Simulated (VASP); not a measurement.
# Ru (P6_3/mmc) in VASP: settings compared

Ru is run at these levels: B3LYP, LDA; tasks: single point.

Everything below comes from runs of VASP 6.6.1. Logs are shortened: lines on timing, memory, paths and dates and some standing lists are left out, and cuts for length are marked.

## Step 1: The cell of the first run

The structure is hexagonal, space group P6_3/mmc (No. 194). Conventional cell: a = 2.738 Å, b = 2.738 Å, c = 4.261 Å, α = 90.00°, β = 90.00°, γ = 120.00°. Ru (site symmetry -6m2) has 12 Ru at 2.65 to 2.74 Å within 3.5 Å.

## Step 2: Single point, B3LYP

File POSCAR:

```
Ru
1.0
    2.7378432345      0.0000000000      0.0000000000
   -1.3689216172      2.3710417926      0.0000000000
    0.0000000000      0.0000000000      4.2613833846
Ru
2
Direct
    0.6666666667      0.3333333333      0.7500000000
    0.3333333333      0.6666666667      0.2500000000
```

File INCAR.step1:

```
SYSTEM = Ru
PREC     = Accurate       ! precision mode
ENCUT    = 420            ! plane-wave cutoff, eV
EDIFF    = 1E-5           ! SCF threshold, eV
ISMEAR   = -1             ! smearing method
SIGMA    = 0.05           ! smearing width, eV
LREAL    = .FALSE.        ! projectors in reciprocal space
LASPH    = .TRUE.         ! aspherical terms in the spheres
NELM     = 120            ! most SCF steps
ALGO     = Normal         ! electronic algorithm
ISIF     = 2              ! what is computed and relaxed
LWAVE    = .TRUE.         ! write WAVECAR
LCHARG   = .FALSE.        ! write CHGCAR
GGA      = PE             ! functional
NBANDS   = 23             ! bands
GGA_COMPAT= .FALSE.
```

File INCAR.step2:

```
SYSTEM = Ru
PREC     = Accurate       ! precision mode
ENCUT    = 420            ! plane-wave cutoff, eV
EDIFF    = 1E-6           ! SCF threshold, eV
ISMEAR   = -1             ! smearing method
SIGMA    = 0.05           ! smearing width, eV
LREAL    = .FALSE.        ! projectors in reciprocal space
LASPH    = .TRUE.         ! aspherical terms in the spheres
NELM     = 120            ! most SCF steps
ALGO     = Normal         ! electronic algorithm
ISIF     = 2              ! what is computed and relaxed
LWAVE    = .FALSE.        ! write WAVECAR
LCHARG   = .FALSE.        ! write CHGCAR
GGA      = B3             ! functional
LHFCALC  = .TRUE.         ! exact exchange
AEXX     = 0.2            ! exact-exchange fraction
AGGAX    = 0.72         
AGGAC    = 0.81         
ALDAC    = 0.19         
PRECFOCK = Normal       
ISTART   = 1            
NBANDS   = 23             ! bands
GGA_COMPAT= .FALSE.
```

File KPOINTS:

```
regular mesh
0
G
  6 6 3
  0 0 0
```

Potentials or basis: VASP PAW PBE potentials, release 64 (Ru_sv).

Started as:

```sh
cat potpaw_PBE.64/Ru_sv/POTCAR > POTCAR
cp INCAR.step1 INCAR
mpirun -np 1 vasp_std > vasp.out
cp INCAR.step2 INCAR
mpirun -np 1 vasp_std > vasp.out
```

OUTCAR:

```text
SYSTEM = Ru
   PREC = Accurate
   ENCUT = 420
   EDIFF = 1E-6
   ISMEAR = -1
   LREAL = .FALSE.
   LASPH = .TRUE.
   NELM = 120
   ISIF = 2
   GGA = B3
   LHFCALC = .TRUE.
   AEXX = 0.2
   PRECFOCK = Normal
   ISTART = 1

 ion  position               nearest neighbor table
   1  0.667  0.333  0.750-   2 2.65   2 2.65   2 2.65   2 2.65   2 2.65   2 2.65
   2  0.333  0.667  0.250-   1 2.65   1 2.65   1 2.65   1 2.65   1 2.65   1 2.65

  LATTYP: Found a hexagonal cell.
 ALAT       =     2.7378432345
 C/A-ratio  =     1.5564745749

  Lattice vectors:

 A1 = (   2.7378432345,   0.0000000000,   0.0000000000)
 A2 = (  -1.3689216172,   2.3710417926,   0.0000000000)
 A3 = (   0.0000000000,   0.0000000000,   4.2613833846)

Analysis of symmetry for initial positions (statically):
=====================================================================
 Subroutine PRICEL returns:
 Original cell was already a primitive cell.

 Routine SETGRP: Setting up the symmetry group for a
 hexagonal supercell.

 Subroutine GETGRP returns: Found 24 space group operations
 (whereof 12 operations were pure point group operations)
 out of a pool of 24 trial point group operations.

The static configuration has the point symmetry D_3d.
 The point group associated with its full space group is D_6h.

Analysis of symmetry for dynamics (positions and initial velocities):
=====================================================================
 Subroutine PRICEL returns:
 Original cell was already a primitive cell.

 Routine SETGRP: Setting up the symmetry group for a
 hexagonal supercell.

 Subroutine GETGRP returns: Found 24 space group operations
 (whereof 12 operations were pure point group operations)
 out of a pool of 24 trial point group operations.

The dynamic configuration has the point symmetry D_3d.
 The point group associated with its full space group is D_6h.

 Subroutine INISYM returns: Found 24 space group operations
 (whereof 12 operations are pure point group operations),
 and found     1 'primitive' translations

----------------------------------------------------------------------------------------

                                     Primitive cell

  volume of cell :      27.6629

  direct lattice vectors                    reciprocal lattice vectors
     2.737843235  0.000000000  0.000000000     0.365251008  0.210877768  0.000000000
    -1.368921617  2.371041793  0.000000000     0.000000000  0.421755535  0.000000000
     0.000000000  0.000000000  4.261383385     0.000000000  0.000000000  0.234665579

  length of vectors
     2.737843235  2.737843234  4.261383385     0.421755535  0.421755535  0.234665579

  position of ions in fractional coordinates (direct lattice)
     0.666666667  0.333333333  0.750000000
     0.333333333  0.666666667  0.250000000

  ion indices of the primitive-cell ions
   primitive index   ion index
                 1           1
                 2           2

----------------------------------------------------------------------------------------

 KPOINTS: regular mesh

Automatic generation of k-mesh.
 Grid dimensions read from file:
 generate k-points for:    6    6    3

 Generating k-lattice:

  Cartesian coordinates                     Fractional coordinates (reciprocal lattice)
     0.060875168  0.035146295  0.000000000     0.166666667  0.000000000  0.000000000
     0.000000000  0.070292589  0.000000000     0.000000000  0.166666667  0.000000000
     0.000000000  0.000000000  0.078221860     0.000000000  0.000000000  0.333333333

  Length of vectors
     0.070292589  0.070292589  0.078221860

  Shift w.r.t. Gamma in fractional coordinates (k-lattice)
     0.000000000  0.000000000  0.000000000

 Subroutine IBZKPT returns following result:
 ===========================================

 Found     14 irreducible k-points:

 Following reciprocal coordinates:
            Coordinates               Weight
  0.000000  0.000000  0.000000      1.000000
  0.166667  0.000000  0.000000      6.000000
  0.333333  0.000000  0.000000      6.000000
  0.500000 -0.000000  0.000000      3.000000
  0.166667  0.166667  0.000000      6.000000
  0.333333  0.166667  0.000000     12.000000
  0.333333  0.333333  0.000000      2.000000
  0.000000  0.000000  0.333333      2.000000
  0.166667  0.000000  0.333333     12.000000
  0.333333  0.000000  0.333333     12.000000
  0.500000 -0.000000  0.333333      6.000000
  0.166667  0.166667  0.333333     12.000000
  0.333333  0.166667  0.333333     24.000000
  0.333333  0.333333  0.333333      4.000000
   k-points           NKPTS =     14   k-points in BZ     NKDIM =    108   number of bands    NBANDS=     23
   number of dos      NEDOS =    301   number of ions     NIONS =      2
   total plane-waves  NPLWV =   9072
   dimension x,y,z NGX =    18 NGY =   18 NGZ =   28
   dimension x,y,z NGXF=    36 NGYF=   36 NGZF=   56
   ions per type =               2
   NGX,Y,Z   is equivalent  to a cutoff of  10.93, 10.93, 10.92 a.u.
   NGXF,Y,Z  is equivalent  to a cutoff of  21.86, 21.86, 21.85 a.u.
 SYSTEM =  Ru
   PREC   = accura    normal or accurate (medium, high low for compatibility)
   ISTART =      1    job   : 0-new  1-cont  2-samecut
   ICHARG =      0    charge: 1-file 2-atom 10-const
   ISPIN  =      1    spin polarized calculation?
   LNONCOLLINEAR =      F non collinear calculations
   LSORBIT =      F    spin-orbit coupling
   LASPH  =      T    aspherical Exc in radial PAW
   ENCUT  =  420.0 eV  30.87 Ry    5.56 a.u.   4.57  4.57  7.12*2*pi/ulx,y,z
   NELM   =    120;   NELMIN=  2; NELMDL=  0     # of ELM steps
   EDIFF  = 0.1E-05   stopping-criterion for ELM
   LREAL  =      F    real-space projection
   EDIFFG = 0.1E-04   stopping-criterion for IOM
   NSW    =      0    number of steps for IOM
   IBRION =     -1    ionic relax: 0-MD 1-quasi-New 2-CG
   NFREE  =      0    steps in history (QN), initial steepest desc. (CG)
   ISIF   =      2    stress and relaxation
   ISYM   =      3    0-nonsym 1-usesym 2-fastsym
   POTIM  = 0.5000    time-step for ionic-motion
   TEBEG  =    0.0;   TEEND  =   0.0 temperature during run
   PSTRESS=    0.0 pullay stress
   NELECT =      32.0000    total number of electrons
   NUPDOWN=      -1.0000    fix difference up-down
   EMIN   =  10.00;   EMAX   =-10.00  energy-range for DOS
   EFERMI =   0.00;   METHOD = LEGACY
   ISMEAR =    -1;   SIGMA  =   0.05  broadening in eV -4-tet -1-fermi 0-gaus
   EFERMI_NEDOS =   21; number of points for ismear=-14 and -15
   IALGO  =     38    algorithm
   IMIX   =      1    mixing-type and parameters
     AMIX     =   0.40;   BMIX     =  1.00
     AMIX_MAG =   1.60;   BMIX_MAG =  1.00
  volume/ion in A,a.u.               =      13.83        93.34
  Fermi-wavevector in a.u.,A,eV,Ry     =   1.718536  3.247563 40.182994  2.953367
  Thomas-Fermi vector in A             =   2.795331
   LORBIT       =      0    0 simple, 1 ext, 2 COOP (PROOUT), +10 PAW based schemes
   GGA     = B3    functional components
   LHFCALC =     T    Hartree Fock is set to
   PRECFOCK=normal    Normal, Fast or Accurate (Low or Medium for compatibility)
   ENCUT4O =  -1.0   cutoff for four orbital integrals eV
   NKREDX  =     1    reduce k-point grid by
   NKREDY  =     1    reduce k-point grid by
   NKREDZ  =     1    reduce k-point grid by
   AEXX    =    0.2000 exact exchange contribution
   HFSCREEN=    0.0000 screening length (either q_TF or 0.3 A-1)
   HFSCREENC=   0.0000 screening length for correlation (either q_TF or 0.3 A-1)
   ENCUTFOCK=  -1.0 apply spherical cutoff to Coloumb kernel
   IVDW    =     0    specifies the selected vdW correction
   LEPSILON=     F    determine dielectric tensor
   LRPA    =     F    only Hartree local field effects (RPA)
 non-spin polarized calculation
  energy-cutoff  :      420.00
  volume of cell :       27.66
 maximum number of plane-waves:       552
  NGX = 14; NGY = 14; NGZ = 24

 number of electron      31.9999964 magnetization

 Free energy of the ion-electron system (eV)
  ---------------------------------------------------
  ext. energy  EPLUGINS =         0.00000000
  ---------------------------------------------------
  free energy    TOTEN  =       -20.42044044 eV

  energy without entropy =      -20.42028895  energy(sigma->0) =      -20.42036469

 E-fermi :  14.7797     XC(G=0): -11.2380

 val. band max:       14.4608626399   @ k =   0.1667   0.1667   0.0000
 cond. band min:      15.1188837841   @ k =   0.5000  -0.0000   0.3333
 fundamental gap:      0.6580211443
 Fermi energy:        14.7796949602

 k-point     1 :       0.0000    0.0000    0.0000
  band No.  band energies     occupation
      1     -61.9815      2.00000
      2     -61.7517      2.00000
      3     -31.5234      2.00000
      4     -30.5170      2.00000
      5     -30.5170      2.00000
      6     -30.3160      2.00000
[... 15 lines left out ...]
     22      31.1378      0.00000
     23      33.9411      0.00000

 k-point     2 :       0.1667    0.0000    0.0000
  band No.  band energies     occupation
      1     -61.9424      2.00000
      2     -61.7392      2.00000
      3     -31.4222      2.00000
      4     -30.7080      2.00000
      5     -30.5826      2.00000
      6     -30.5139      2.00000
[... 15 lines left out ...]
     22      32.0945      0.00000
     23      34.5475      0.00000

 k-point     3 :       0.3333    0.0000    0.0000
  band No.  band energies     occupation
      1     -61.8548      2.00000
      2     -61.7220      2.00000
      3     -31.1786      2.00000
      4     -31.0912      2.00000
      5     -30.8876      2.00000
      6     -30.7062      2.00000
[... 15 lines left out ...]
     22      27.4080      0.00000
     23      31.0784      0.00000
[... 235 lines left out ...]
 k-point    13 :       0.3333    0.1667    0.3333
  band No.  band energies     occupation
      1     -61.7812      2.00000
      2     -61.7431      2.00000
      3     -31.3210      2.00000
      4     -31.2173      2.00000
      5     -30.8476      2.00000
      6     -30.6927      2.00000
[... 15 lines left out ...]
     22      28.7225      0.00000
     23      29.3489      0.00000

 k-point    14 :       0.3333    0.3333    0.3333
  band No.  band energies     occupation
      1     -61.7488      2.00000
      2     -61.7488      2.00000
      3     -31.2054      2.00000
      4     -31.2054      2.00000
      5     -31.0529      2.00000
      6     -30.8425      2.00000
[... 15 lines left out ...]
     22      28.0459      0.00000
     23      28.1665      0.00000

------------------------ aborting loop because EDIFF is reached ----------------------------------------

  FORCE on cell =-STRESS in cart. coord.  units (eV):
  Direction    XX          YY          ZZ          XY          YZ          ZX
  --------------------------------------------------------------------------------------
  -------------------------------------------------------------------------------------
  Total       -0.1912605     -0.1912605     -0.1218950     -0.0000000      0.0000000      0.0000000
  in kB      -11.0773889    -11.0773889     -7.0598906     -0.0000000      0.0000000      0.0000000
  external PRESSURE =      -9.7382228 kB  Pullay stress =       0.0000000 kB

 VOLUME and BASIS-vectors are now :
 -----------------------------------------------------------------------------
  energy-cutoff  :      420.00
  volume of cell :       27.66
      direct lattice vectors                 reciprocal lattice vectors
     2.737843235  0.000000000  0.000000000     0.365251008  0.210877768  0.000000000
    -1.368921617  2.371041793  0.000000000     0.000000000  0.421755535  0.000000000
     0.000000000  0.000000000  4.261383385     0.000000000  0.000000000  0.234665579

 POSITION                                       TOTAL-FORCE (eV/Angst)
 -----------------------------------------------------------------------------------
      1.36892      0.79035      3.19604        -0.000000     -0.000000      0.000000
     -0.00000      1.58069      1.06535         0.000000      0.000000     -0.000000
 -----------------------------------------------------------------------------------
    total drift:                               -0.000000      0.000000      0.000000

  FREE ENERGIE OF THE ION-ELECTRON SYSTEM (eV)
  ---------------------------------------------------
  free  energy   TOTEN  =       -20.4204404364 eV

  energy  without entropy=      -20.4202889469  energy(sigma->0) =      -20.42036469
```

Run time: 18 min. Hardware: 1 thread of Intel Xeon Platinum 8259CL at 2.50GHz (Skylake/Cascade Lake), shared host; peak memory 0.14 GiB.

What came out:

```
Free energy            : -20.4204 eV
Pressure               : -1.0 GPa
Band gap on the k mesh : zero (bands 16 and 17 overlap by 4.19 eV)
```

Stress tensor (GPa, compression positive):
```
-1.11  0.00  0.00
 0.00 -1.11  0.00
 0.00  0.00 -0.71
```

Levels at points of the mesh, in eV from the Fermi level:
| k point | band 14 | band 15 | band 16 | band 17 | band 18 | band 19 |
| --- | --- | --- | --- | --- | --- | --- |
| (0.00, 0.00, 0.00) | -2.50 | -2.50 | -2.12 | -2.12 | 1.64 | 1.64 |
| (0.50, 0.00, 0.00) | -2.06 | -1.85 | 1.86 | 2.35 | 2.49 | 4.89 |

Caveat: the k points lie up to 0.49 Å⁻¹ apart, too coarse for converged energies and pressures of a metal; the PAW data sets were made with another functional, which shifts forces and pressure a little.

(Part 1 of 2 ends here.)

The gap in the log of VASP goes by the Fermi energy; the results here count the filled bands.